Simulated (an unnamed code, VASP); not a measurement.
**Ta2Si2O: VASP beside the unnamed code**

```
Ta Si O
1.0
     2.28192    1.31747    4.93004
    -2.28192    1.31747    4.93004
     0.00000   -2.63494    4.93004
Ta Si O
2 2 1
Cartesian
  0.0000 0.0000 10.2866
  0.0000 0.0000 4.5036
  0.0000 0.0000 2.5194
  0.0000 0.0000 12.2707
  0.0000 0.0000 0.0000
```

Alike in both runs: task single point; functional PBE; k mesh 6 × 6 × 6; occupations gaussian, width 0.1 eV; collinear spin.

|  | VASP | unnamed code |
| --- | --- | --- |
| version | VASP 6.6.1 | unnamed code |
| potentials or method | VASP PAW PBE potentials, release 64 (Ta_pv, Si, O) | scalar-relativistic, plane waves, PAW |
| plane-wave cutoff (eV) | 520 | 420 |
| valence electrons in the cell | 36 | 40 |

```csv
,VASP,unnamed code,unnamed code less VASP
gap on the k mesh at the Fermi level (eV),none,none,-
pressure (GPa),18.7,18.5,-0.15
"traceless stress, the component that is largest in VASP (GPa)",57.59,57.36,-0.236
rms of the force components (eV/Å),6.371,6.345,-0.0256
net moment per atom (μB),0.08,0.09,+0.006
size of the moment on the site where the two differ most (μB),0.13,0.06,-0.071
```

Site moments also hang on the region over which each program counts them. Atom by atom the forces differ by 0.026 eV/Å (rms over components). A gap of «none» marks a metal or a gap that the smearing closes. With one functional, cell and mesh, what is left measures potentials, basis and numerics. VASP's potentials hold 36 valence electrons a cell and the unnamed code's 40, so a difference there can come from the potentials and not from the codes.

Spin-orbit coupling is off throughout.

Time and hardware:

|  | VASP | unnamed code |
| --- | --- | --- |
| wall time | not given | 10 s |
| run on | 1 core | 1 thread |
| processor | Intel Xeon 6975P-C (Granite Rapids) | Intel Xeon 6975P-C (Granite Rapids) |
| launch command | `mpirun -np 1 vasp_std > vasp.out` | `dft run input.yaml --threads 1 --pin off --max-ram 2560MiB --backend cpu --events-out ev --progress --plain --runs-dir out` |

Each run was timed once on a shared host, so it is rough. A run may also have computed things that aren't shown. The unnamed code was a development build.
